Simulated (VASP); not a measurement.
BiSb: single point with r2SCAN

BiSb, a slab with vacuum:

```
Sb Bi
1.0
     4.18065    0.00000    0.00000
    -2.09032    3.62055    0.00000
     0.00000    0.00000   28.00000
Sb Bi
1 1
Cartesian
  0.0000 2.4137 14.8492
  2.0903 1.2068 13.1508
```

```json
{
  "Program": "VASP 6.6.1",
  "Task": "single point",
  "Functional": "r2SCAN",
  "Potentials or basis": "VASP PAW PBE potentials, release 64 (Sb, Bi_d)",
  "Cutoff": "440 eV",
  "k mesh": "9 × 9 × 1",
  "Occupations": "gaussian, width 0.02 eV",
  "Spin": "no spin polarisation"
}
```

The largest force is 0.192 eV/Å and the band gap on the k mesh is 1.26 eV (least direct gap 1.34 eV). The ionisation potential of the upper face is 4.90 eV.

Forces on the atoms (eV/Å):
```
Sb   0.000  0.000 -0.192
Bi   0.000  0.000  0.192
```

Levels at points of the mesh, in eV from the valence-band top:
```csv
k point,band 7,band 8,band 9,band 10,band 11,band 12,band 13,band 14
"(0.00, 0.00, 0.00)",-7.49,-0.87,0.00,0.00,1.34,2.86,2.86,4.23
```

Run time: 13 min on 1 thread of Intel Xeon 8481C, on a shared host, peak memory 0.5 GiB.

Caveat: the PAW data sets were made with another functional, which shifts forces and pressure a little; spin-orbit coupling is left out, which moves the levels of the heavy elements.
